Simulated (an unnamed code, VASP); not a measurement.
**One calculation of GaP, two programs**

```xyz
4
Lattice="3.8812 0.0000 0.0000 -1.9406 3.3612 0.0000 0.0000 0.0000 18.2936" Properties=species:S:1:pos:R:3 pbc="T T T"
Ga    0.0000    2.2408    4.8968
Ga    5.8218   -1.1204    9.1736
P     1.9406    1.1204    4.5000
P     3.8812    0.0000    8.7768
```

Alike in both runs: task single point; functional PBE; dispersion D3(BJ); k mesh 9 × 9 × 1; occupations gaussian, width 0.05 eV; no spin polarisation.

|  | VASP | unnamed code |
| --- | --- | --- |
| version | VASP 6.6.1 | unnamed code |
| potentials or method | VASP PAW PBE potentials, release 64 (Ga_d, P), cutoff 400 eV | scalar-relativistic, plane waves, PAW |
| valence electrons in the cell | 36 | 36 |

```tsv
	VASP	unnamed code	unnamed code less VASP
gap on the k mesh at the Fermi level (eV)	1.04	1.02	-0.014
least direct gap on the mesh (eV)	1.23	1.22	-0.008
rms of the force components (eV/Å)	0.037	0.036	-0.0007
```

Time and hardware:

- unnamed code: 7 s of wall time on 1 thread of an AMD EPYC 7R43 (Zen 3), started by `dft run input.yaml --threads 1 --pin off --max-ram 3072MiB --backend cpu --events-out ev --progress --plain --runs-dir out`.

Each run was timed once on a host shared with other jobs, which can slow it. A time includes anything else that the run computed. The unnamed code was a development build.
